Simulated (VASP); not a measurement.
# Rb (I4/mmm) in VASP: notebook, part 2 of 2

VASP 6.6.1. Earlier steps stand in the parts before.

**5. Single point, PBE**

This run uses another cell than the first one, of 99.17 Å³/atom.

INCAR reads:

```
PREC     = Accurate       # precision mode
ENCUT    = 500            # plane-wave cutoff, eV
EDIFF    = 1E-6           # SCF threshold, eV
ISMEAR   = -1             # smearing method
SIGMA    = 0.1            # smearing width, eV
LREAL    = False          # projectors in reciprocal space
LASPH    = True           # aspherical terms in the spheres
NELM     = 120            # most SCF steps
ALGO     = Normal         # electronic algorithm
ISIF     = 2              # what is computed and relaxed
LWAVE    = False          # write WAVECAR
LCHARG   = False          # write CHGCAR
GGA      = PE             # functional
NBANDS   = 10             # bands
GGA_COMPAT= False
```

KPOINTS reads:

```
Automatic mesh
0
Gamma
  6 6 6
```

POSCAR reads:

```
Rb
1.0
   -2.9933914747      2.9933914747      2.7667814948
    2.9933914747     -2.9933914747      2.7667814948
    2.9933914747      2.9933914747     -2.7667814948
Rb
1
Direct
    0.0000000000      0.0000000000      0.0000000000
```

Potentials or basis: VASP PAW PBE potentials, release 64 (Rb_sv).

On the command line:

```
$ cat potpaw_PBE.64/Rb_sv/POTCAR > POTCAR
$ mpirun -np 1 vasp_std > vasp.out
```

OUTCAR:

```text
PREC = Accurate
   ENCUT = 500
   EDIFF = 1E-6
   ISMEAR = -1
   LREAL = False
   LASPH = True
   NELM = 120
   ISIF = 2
   GGA = PE

 ion  position               nearest neighbor table
   1  0.000  0.000  0.000-

  LATTYP: Found a body centered tetragonal cell.
 ALAT       =     5.9867829494
 C/A-ratio  =     0.9242965774

  Lattice vectors:

 A1 = (  -2.9933914747,   2.9933914747,   2.7667814948)
 A2 = (   2.9933914747,  -2.9933914747,   2.7667814948)
 A3 = (   2.9933914747,   2.9933914747,  -2.7667814948)

Analysis of symmetry for initial positions (statically):
=====================================================================
 Subroutine PRICEL returns:
 Original cell was already a primitive cell.

 Routine SETGRP: Setting up the symmetry group for a
 body centered tetragonal supercell.

 Subroutine GETGRP returns: Found 16 space group operations
 (whereof 16 operations were pure point group operations)
 out of a pool of 16 trial point group operations.

The static configuration has the point symmetry D_4h.

Analysis of symmetry for dynamics (positions and initial velocities):
=====================================================================
 Subroutine PRICEL returns:
 Original cell was already a primitive cell.

 Routine SETGRP: Setting up the symmetry group for a
 body centered tetragonal supercell.

 Subroutine GETGRP returns: Found 16 space group operations
 (whereof 16 operations were pure point group operations)
 out of a pool of 16 trial point group operations.

The dynamic configuration has the point symmetry D_4h.

 Subroutine INISYM returns: Found 16 space group operations
 (whereof 16 operations are pure point group operations),
 and found     1 'primitive' translations

----------------------------------------------------------------------------------------

                                     Primitive cell

  volume of cell :      99.1658

  direct lattice vectors                    reciprocal lattice vectors
    -2.993391475  2.993391475  2.766781495     0.000000000  0.167034617  0.180715391
     2.993391475 -2.993391475  2.766781495     0.167034617  0.000000000  0.180715391
     2.993391475  2.993391475 -2.766781495     0.167034617  0.167034617  0.000000000

  length of vectors
     5.057258633  5.057258633  5.057258633     0.246086603  0.246086603  0.236222621

  position of ions in fractional coordinates (direct lattice)
     0.000000000  0.000000000  0.000000000

  ion indices of the primitive-cell ions
   primitive index   ion index
                 1           1

----------------------------------------------------------------------------------------

 KPOINTS: Automatic mesh

Automatic generation of k-mesh.
 Grid dimensions read from file:
 generate k-points for:    6    6    6

 Generating k-lattice:

  Cartesian coordinates                     Fractional coordinates (reciprocal lattice)
     0.000000000  0.027839103  0.030119232     0.166666667  0.000000000  0.000000000
     0.027839103  0.000000000  0.030119232     0.000000000  0.166666667  0.000000000
     0.027839103  0.027839103  0.000000000     0.000000000  0.000000000  0.166666667

  Length of vectors
     0.041014434  0.041014434  0.039370437

  Shift w.r.t. Gamma in fractional coordinates (k-lattice)
     0.000000000  0.000000000  0.000000000

 Subroutine IBZKPT returns following result:
 ===========================================

 Found     30 irreducible k-points:

 Following reciprocal coordinates:
            Coordinates               Weight
  0.000000  0.000000  0.000000      1.000000
  0.166667  0.000000 -0.000000      8.000000
  0.333333  0.000000 -0.000000      8.000000
  0.500000  0.000000 -0.000000      4.000000
  0.166667  0.166667 -0.000000      8.000000
  0.333333  0.166667  0.000000     16.000000
[... 16 lines left out ...]
 -0.333333 -0.333333  0.166667      8.000000
 -0.166667 -0.333333  0.166667      8.000000
 [... further k-points ...]
   k-points           NKPTS =     30   k-points in BZ     NKDIM =     30   number of bands    NBANDS=     10
   number of dos      NEDOS =    301   number of ions     NIONS =      1
   total plane-waves  NPLWV =  64000
   dimension x,y,z NGX =    40 NGY =   40 NGZ =   40
   dimension x,y,z NGXF=    80 NGYF=   80 NGZF=   80
   ions per type =               1
   NGX,Y,Z   is equivalent  to a cutoff of  13.15, 13.15, 13.15 a.u.
   NGXF,Y,Z  is equivalent  to a cutoff of  26.30, 26.30, 26.30 a.u.
 SYSTEM =  unknown system
   PREC   = accura    normal or accurate (medium, high low for compatibility)
   ISTART =      0    job   : 0-new  1-cont  2-samecut
   ICHARG =      2    charge: 1-file 2-atom 10-const
   ISPIN  =      1    spin polarized calculation?
   LNONCOLLINEAR =      F non collinear calculations
   LSORBIT =      F    spin-orbit coupling
   LASPH  =      T    aspherical Exc in radial PAW
   ENCUT  =  500.0 eV  36.75 Ry    6.06 a.u.   9.22  9.22  9.22*2*pi/ulx,y,z
   NELM   =    120;   NELMIN=  2; NELMDL= -5     # of ELM steps
   EDIFF  = 0.1E-05   stopping-criterion for ELM
   LREAL  =      F    real-space projection
   EDIFFG = 0.1E-04   stopping-criterion for IOM
   NSW    =      0    number of steps for IOM
   IBRION =     -1    ionic relax: 0-MD 1-quasi-New 2-CG
   NFREE  =      0    steps in history (QN), initial steepest desc. (CG)
   ISIF   =      2    stress and relaxation
   ISYM   =      2    0-nonsym 1-usesym 2-fastsym
   POTIM  = 0.5000    time-step for ionic-motion
   TEBEG  =    0.0;   TEEND  =   0.0 temperature during run
   PSTRESS=    0.0 pullay stress
   NELECT =       9.0000    total number of electrons
   NUPDOWN=      -1.0000    fix difference up-down
   EMIN   =  10.00;   EMAX   =-10.00  energy-range for DOS
   EFERMI =   0.00;   METHOD = LEGACY
   ISMEAR =    -1;   SIGMA  =   0.10  broadening in eV -4-tet -1-fermi 0-gaus
   EFERMI_NEDOS =   21; number of points for ismear=-14 and -15
   IALGO  =     38    algorithm
   IMIX   =      4    mixing-type and parameters
     AMIX     =   0.40;   BMIX     =  1.00
     AMIX_MAG =   1.60;   BMIX_MAG =  1.00
  volume/ion in A,a.u.               =      99.17       669.20
  Fermi-wavevector in a.u.,A,eV,Ry     =   0.735702  1.390274  7.364247  0.541257
  Thomas-Fermi vector in A             =   1.828962
   LORBIT       =      0    0 simple, 1 ext, 2 COOP (PROOUT), +10 PAW based schemes
   GGA     = PE    functional components
   LHFCALC =     F    Hartree Fock is set to
   AEXX    =    0.0000 exact exchange contribution
   IVDW    =     0    specifies the selected vdW correction
   LEPSILON=     F    determine dielectric tensor
   LRPA    =     F    only Hartree local field effects (RPA)
 non-spin polarized calculation
  energy-cutoff  :      500.00
  volume of cell :       99.17
 maximum number of plane-waves:      2533
 NGX is ok and might be reduce to    40

 number of electron       9.0000000 magnetization

 Free energy of the ion-electron system (eV)
  ---------------------------------------------------
  ext. energy  EPLUGINS =         0.00000000
  ---------------------------------------------------
  free energy    TOTEN  =        -0.93981048 eV

  energy without entropy =       -0.90182471  energy(sigma->0) =       -0.92081759

 E-fermi :  -0.1729     XC(G=0):  -5.2637

 val. band max:       -0.2148789996   @ k =   0.5000   0.3333  -0.0000
 cond. band min:      -0.1535755880   @ k =   0.5000   0.1667   0.0000
 fundamental gap:      0.0613034116
 Fermi energy:        -0.1729029491

 k-point     1 :       0.0000    0.0000    0.0000
  band No.  band energies     occupation
      1     -29.1222      2.00000
      2     -13.1718      2.00000
      3     -13.1718      2.00000
      4     -13.1710      2.00000
      5      -2.0313      2.00000
      6       3.1814      0.00000
      7       3.5741      0.00000
      8       3.5741      0.00000
      9       4.0339      0.00000
     10       4.5654      0.00000
[... 287 lines left out ...]
 k-point    24 :      -0.1667   -0.3333    0.1667
  band No.  band energies     occupation
      1     -29.1195      2.00000
      2     -13.2233      2.00000
      3     -13.1971      2.00000
      4     -13.1873      2.00000
      5      -0.5082      1.93238
      6       1.7091      0.00000
      7       2.5170      0.00000
      8       2.9811      0.00000
      9       4.3456      0.00000
     10       4.5176      0.00000

 [... further k-points ...]

------------------------ aborting loop because EDIFF is reached ----------------------------------------

  FORCE on cell =-STRESS in cart. coord.  units (eV):
  Direction    XX          YY          ZZ          XY          YZ          ZX
  --------------------------------------------------------------------------------------
  -------------------------------------------------------------------------------------
  Total       -0.1224487     -0.1224487     -0.0862736      0.0000000     -0.0000000      0.0000000
  in kB       -1.9783486     -1.9783486     -1.3938836      0.0000000     -0.0000000      0.0000000
  external PRESSURE =      -1.7835269 kB  Pullay stress =       0.0000000 kB

 VOLUME and BASIS-vectors are now :
 -----------------------------------------------------------------------------
  energy-cutoff  :      500.00
  volume of cell :       99.17
      direct lattice vectors                 reciprocal lattice vectors
    -2.993391475  2.993391475  2.766781495     0.000000000  0.167034617  0.180715391
     2.993391475 -2.993391475  2.766781495     0.167034617  0.000000000  0.180715391
     2.993391475  2.993391475 -2.766781495     0.167034617  0.167034617  0.000000000

 POSITION                                       TOTAL-FORCE (eV/Angst)
 -----------------------------------------------------------------------------------
      0.00000      0.00000      0.00000         0.000000      0.000000     -0.000000
 -----------------------------------------------------------------------------------
    total drift:                                0.000000     -0.000000     -0.000000

  FREE ENERGIE OF THE ION-ELECTRON SYSTEM (eV)
  ---------------------------------------------------
  free  energy   TOTEN  =        -0.9398104795 eV

  energy  without entropy=       -0.9018247057  energy(sigma->0) =       -0.92081759
```

It took 23 s on 1 thread of Intel Xeon Platinum 8259CL at 2.50GHz (Skylake/Cascade Lake), shared host; peak memory 0.23 GiB.

Results:

| Property | Result |
| --- | --- |
| Free energy | -0.9398 eV |
| Pressure | -0.2 GPa |
| Band gap on the k mesh | zero (an odd number of electrons rules out a gap without spin polarisation) |

**6. Single point, PBE**

This run uses another cell than the first one, of 102.03 Å³/atom.

INCAR reads:

```
SYSTEM = Rb
PREC = Accurate
ENCUT = 500
EDIFF = 1E-6
ISMEAR = -1
SIGMA = 0.1
LREAL = .False.
LASPH = .True.
NELM = 120
ALGO = Normal
ISIF = 2
LWAVE = .False.
LCHARG = .False.
GGA = PE
NBANDS = 10
GGA_COMPAT = .False.
```

KPOINTS reads:

```
Automatic mesh
0
Gamma
  6 6 6
  0 0 0
```

POSCAR reads:

```
Rb
1.0
   -3.0219016808      3.0219016808      2.7931333807
    3.0219016808     -3.0219016808      2.7931333807
    3.0219016808      3.0219016808     -2.7931333807
Rb
1
Direct
    0.0000000000      0.0000000000      0.0000000000
```

Potentials or basis: VASP PAW PBE potentials, release 64 (Rb_sv).

On the command line:

```
$ cat potpaw_PBE.64/Rb_sv/POTCAR > POTCAR
$ mpirun -np 1 vasp_std > vasp.out
```

It took 22 s on 1 thread of Intel Xeon Platinum 8259CL at 2.50GHz (Skylake/Cascade Lake), shared host; peak memory 0.23 GiB.

The run converged. Its results:

```
Free energy            : -0.9361 eV
Pressure               : -0.2 GPa
Band gap on the k mesh : zero (an odd number of electrons rules out a gap without spin polarisation)
```

Levels at points of the mesh, in eV from the Fermi level:
```
           k point  band 2  band 3  band 4  band 5  band 6  band 7
(0.00, 0.00, 0.00)  -13.02  -13.02  -13.02   -1.82    3.33    3.72
(0.50, 0.00, 0.00)  -13.08  -13.04  -13.02    0.31    0.77    2.44
(0.50, 0.50, 0.00)  -13.08  -13.04  -13.02    0.16    0.61    2.84
(0.50, 0.50, 0.50)  -13.07  -13.07  -13.06    1.23    1.40    2.74
```

**7. Overview**

| cell | gap on the mesh (eV) | pressure (GPa) |
| --- | --- | --- |
| a = 4.907 Å, angles 107.4, 107.4, 113.7°, 1 atom | none | 0.0 |
| a = 4.958 Å, angles 107.4, 107.4, 113.7°, 1 atom | none | 0.0 |
| a = 5.008 Å, angles 107.4, 107.4, 113.7°, 1 atom | none | -0.1 |
| a = 5.057 Å, angles 107.4, 107.4, 113.7°, 1 atom | none | -0.2 |
| a = 5.105 Å, angles 107.4, 107.4, 113.7°, 1 atom | none | -0.2 |

Alike in all rows: task single point; level PBE; potentials or basis VASP PAW PBE potentials, release 64 (Rb_sv); no spin polarisation; k mesh 6 × 6 × 6; cutoff (eV) 500; smearing fermi-dirac 0.1 eV.

Total energies depend on the potentials used, so only differences within one code and one set of settings carry meaning.

The gap in the log of VASP goes by the Fermi energy; the results here count the filled bands.